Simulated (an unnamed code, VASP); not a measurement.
## Sr3Mo in VASP and in the unnamed code

```xyz
8
Lattice="6.1723 0.0000 0.0000 0.0000 6.1723 0.0000 0.0000 0.0000 6.1723" Properties=species:S:1:pos:R:3 pbc="T T T"
Sr    0.0000    1.5431    3.0862
Sr    0.0000    4.6293    3.0862
Sr    1.5431    3.0862    0.0000
Sr    4.6293    3.0862    0.0000
Sr    3.0862    0.0000    1.5431
Sr    3.0862    0.0000    4.6293
Mo    3.0862    3.0862    3.0862
Mo    0.0000    0.0000    0.0000
```

Change from the starting cell: species swapped into the Ti3Pt type (Pm-3n, No. 223).

Alike in both runs: task relaxation of cell and atoms; functional PBE; k mesh 4 × 4 × 4; occupations gaussian, width 0.1 eV; no spin polarisation.

|  | VASP | unnamed code |
| --- | --- | --- |
| version | VASP 6.6.1 | unnamed code |
| potentials or method | VASP PAW PBE potentials, release 64 (Sr_sv, Mo_sv), cutoff 500 eV | scalar-relativistic, plane waves, PAW |
| valence electrons in the cell | 88 | 88 |

|  | VASP | unnamed code | unnamed code less VASP |
| --- | --- | --- | --- |
| gap on the k mesh at the Fermi level, each at its own relaxed structure (eV) | none | none | - |
| relaxed volume (Å³/atom) | 36.33 | 35.70 | -0.626 |
| relaxed length of the cell vector where the two differ most in proportion (Å) | 6.624 | 6.586 | -0.0383 |

A gap of «none» marks a metal or a gap that the smearing closes.

Noted on VASP's run: the volume moved by over 15 %.

Wall times: PBE cell relaxation in the unnamed code, 31 s on one thread of Arm Neoverse V2. Each time covers all that its run computed. The hosts were shared, and the unnamed code was a development build.
